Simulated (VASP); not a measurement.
**LiNbO3: single point with PBEsol**

Crystal: LiNbO3.

```
Li Nb O
1.0
     2.57580    1.48714    4.62300
    -2.57580    1.48714    4.62300
     0.00000   -2.97428    4.62300
Li Nb O
2 2 6
Direct
  0.71828 0.71828 0.71828
  0.21828 0.21828 0.21828
  0.00052 0.00052 0.00052
  0.50052 0.50052 0.50052
  0.27998 0.64120 0.88820
  0.64120 0.88820 0.27998
  0.88820 0.27998 0.64120
  0.38820 0.14120 0.77998
  0.77998 0.38820 0.14120
  0.14120 0.77998 0.38820
```

```
Program                : VASP 6.6.1
Task                   : single point
Functional             : PBEsol
Potentials or basis    : VASP PAW PBE potentials, release 64 (Li_sv, Nb_sv, O)
Cutoff                 : 750 eV
k mesh                 : 6 × 6 × 6
Occupations            : gaussian, width 0.02 eV
Spin                   : no spin polarisation
Dipole correction      : no
Further INCAR settings : ALGO = Normal; EDIFF = 1e-06; NBANDS = 45
```

```json
{
  "Pressure": "-1.5 GPa",
  "Largest force": "0.045 eV/Å",
  "Band gap on the k mesh": "3.50 eV (least direct gap 3.51 eV)"
}
```

Forces in eV/Å, atoms in the order of the input:
```
Li   0.000  0.000  0.000
Li   0.000  0.000  0.000
Nb   0.000  0.000  0.045
Nb   0.000  0.000  0.045
O    0.001  0.013 -0.015
O    0.011 -0.007 -0.015
O   -0.011 -0.006 -0.015
O   -0.011 -0.007 -0.015
O    0.011 -0.006 -0.015
O   -0.001  0.013 -0.015
```

Stress tensor (GPa, compression positive):
```
-1.42  0.00  0.00
 0.00 -1.42  0.00
 0.00  0.00 -1.54
```

Levels at points of the mesh, in eV from the valence-band top:
```csv
k point,band 32,band 33,band 34,band 35,band 36,band 37
"(0.00, 0.00, 0.00)",-0.49,-0.01,-0.01,3.50,3.50,3.96
"(0.50, 0.00, 0.00)",-0.30,-0.22,-0.22,3.87,3.87,4.68
"(0.50, 0.50, 0.00)",-0.67,-0.48,-0.19,3.59,4.10,4.59
"(0.50, 0.50, 0.50)",-0.32,-0.32,-0.32,4.60,4.60,4.82
```

Run time: 14 min on 1 thread of Oxide Virtual Turin-like Processor, with other jobs on the host, peak memory 0.41 GiB.

Caveat: the PAW data sets were made with another functional, which shifts forces and pressure a little. A hybrid or GW would open this gap; PBEsol tends to underestimate it.
